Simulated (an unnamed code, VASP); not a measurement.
## Ga2GeO4: VASP beside the unnamed code

The input POSCAR:

```
Ga2GeO4
1.0
    4.3422469432      0.0000000000      0.0000000000
    0.0000000000      4.3422469432      0.0000000000
    0.0000000000      0.0000000000      5.2194122659
Ga Ge O
2 1 4
Direct
    0.0000000000      0.5000000000      0.5000000000
    0.5000000000      0.0000000000      0.5000000000
    0.0000000000      0.0000000000      0.0000000000
    0.2458454947      0.2458454947      0.2998494925
    0.7541545053      0.7541545053      0.2998494925
    0.2458454947      0.7541545053      0.7001505075
    0.7541545053      0.2458454947      0.7001505075
```

INCAR.step1

```
PREC = Accurate
ENCUT = 660
ISMEAR = -1
SIGMA = 0.03
LREAL = False
LASPH = True
NELM = 120
NBANDS = 41
GGA = PE
ALGO = Normal
EDIFF = 1E-5
LWAVE = True
LCHARG = False
GGA_COMPAT = False
```

Contents of INCAR.step2:

```
PREC = Accurate
ENCUT = 660
EDIFF = 1E-6
ISMEAR = -1
SIGMA = 0.03
LREAL = False
LASPH = True
NELM = 120
ALGO = Normal
ISIF = 2
LWAVE = False
LCHARG = True
METAGGA = R2SCAN
LMIXTAU = True
LUSE_VDW = True
IVDW_NL = 2
BPARAM = 11.95
CPARAM = 0.0093
LELF = True
LVHAR = True
NBANDS = 41
ISTART = 1
GGA_COMPAT = False
```

File KPOINTS:

```
Automatic mesh
0
Gamma
  6 6 6
```

Input for the unnamed code:

```yaml
crystal:
  lattice:
    - [4.3422469432, 0.0, 0.0]
    - [0.0, 4.3422469432, 0.0]
    - [0.0, 0.0, 5.2194122659]
  atoms:
    - { symbol: Ga, position: [0.0, 0.5, 0.5] }
    - { symbol: Ga, position: [0.5, 0.0, 0.5] }
    - { symbol: Ge, position: [0.0, 0.0, 0.0] }
    - { symbol: O, position: [0.2458454947, 0.2458454947, 0.2998494925] }
    - { symbol: O, position: [0.7541545053, 0.7541545053, 0.2998494925] }
    - { symbol: O, position: [0.2458454947, 0.7541545053, 0.7001505075] }
    - { symbol: O, position: [0.7541545053, 0.2458454947, 0.7001505075] }
kpoints:
  mp_grid: { grid: [6, 6, 6] }
  band_path:
    path:
      - [0.0, 0.0, 0.0]
      - [0.0, 0.5, 0.0]
      - [0.5, 0.5, 0.0]
      - [0.0, 0.0, 0.5]
      - [0.0, 0.5, 0.5]
      - [0.5, 0.5, 0.5]
    npoints: 1
hamiltonian:
  xc: r2scan
  dispersion: rvv10
scf:
  occupations: { method: fermi_dirac, width: 0.03 }
  n_extra_bands: 5
output:
  forces: true
  stress: true
  eigenvalues: true
```

Alike in both runs: task single point; functional r2SCAN; dispersion rVV10; k mesh 6 × 6 × 6; occupations fermi-dirac, width 0.03 eV; no spin polarisation.

|  | VASP | unnamed code |
| --- | --- | --- |
| version | VASP 6.6.1 | unnamed code |
| potentials or method | VASP PAW PBE potentials, release 64 (Ga_d, Ge_d, O) | plane waves, PAW |
| plane-wave cutoff (eV) | 660 | 500 |
| valence electrons in the cell | 64 | 64 |

```csv
,VASP,unnamed code,unnamed code less VASP
gap on the k mesh at the Fermi level (eV),1.68,1.71,+0.026
pressure (GPa),0.8,0.0,-0.80
"traceless stress, the component that is largest in VASP (GPa)",-0.22,-0.04,+0.178
rms of the force components (eV/Å),0.063,0.002,-0.0610
```

VASP's potentials were made for PBE, not for r2SCAN. Atom by atom the forces differ by 0.061 eV/Å (rms over components).

How long it took:

- unnamed code: 13 s of wall time on 4 threads of an Arm Neoverse V1, started by `dft run input.yaml --threads 4 --pin off --max-ram 4608MiB --backend cpu --events-out ev --progress --plain --runs-dir out`.

Each time is that of a single run on a shared host, so it is rough. A run may also have computed things that aren't shown. The unnamed code was a development build. These times show the scale of the cost.
